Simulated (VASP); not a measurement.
A run of VASP 6.6.1:

INCAR

```
SYSTEM = CoSi2
PREC     = Accurate       ! precision mode
ENCUT    = 520            ! plane-wave cutoff, eV
EDIFF    = 1E-8           ! SCF threshold, eV
ISMEAR   = -1             ! smearing method
SIGMA    = 0.05           ! smearing width, eV
LREAL    = .FALSE.        ! projectors in reciprocal space
LASPH    = .TRUE.         ! aspherical terms in the spheres
NELM     = 150            ! most SCF steps
ALGO     = Normal         ! electronic algorithm
ISIF     = 2              ! what is computed and relaxed
LWAVE    = .FALSE.        ! write WAVECAR
LCHARG   = .FALSE.        ! write CHGCAR
ISPIN    = 2              ! spin polarisation
MAGMOM   = 2 0 0          ! initial moments
LORBIT   = 11             ! projections on sites
LMAXMIX  = 4              ! l up to which the mixer works
GGA      = PS             ! functional
LEFG     = .TRUE.       
NBANDS   = 20             ! bands
```

The input KPOINTS:

```
Automatic mesh
0
G
  11 11 11
  0 0 0
```

POSCAR

```
CoSi2
1.0
    0.0000000000      2.6462455558      2.6462455558
    2.6462455558      0.0000000000      2.6462455558
    2.6462455558      2.6462455558      0.0000000000
Co Si
1 2
Direct
    0.0000000000      0.0000000000      0.0000000000
    0.2500000000      0.2500000000      0.2500000000
    0.7500000000      0.7500000000      0.7500000000
```

Potentials or basis: VASP PAW PBE potentials, release 64 (Co, Si).

Launch:

```bash
$ cat potpaw_PBE.64/Co/POTCAR potpaw_PBE.64/Si/POTCAR > POTCAR
$ mpirun -np 1 vasp_std > vasp.out
```

Hardware: 1 thread of AMD EPYC 9R45 96-Core Processor (Zen 5) (shared host).

Task: How long does it take, and how much memory?

Result: It took 66 s on 1 thread of AMD EPYC 9R45 96-Core Processor (Zen 5), with other jobs on the host, peak memory 0.18 GiB. Counts: scf iterations 19, k points 56.
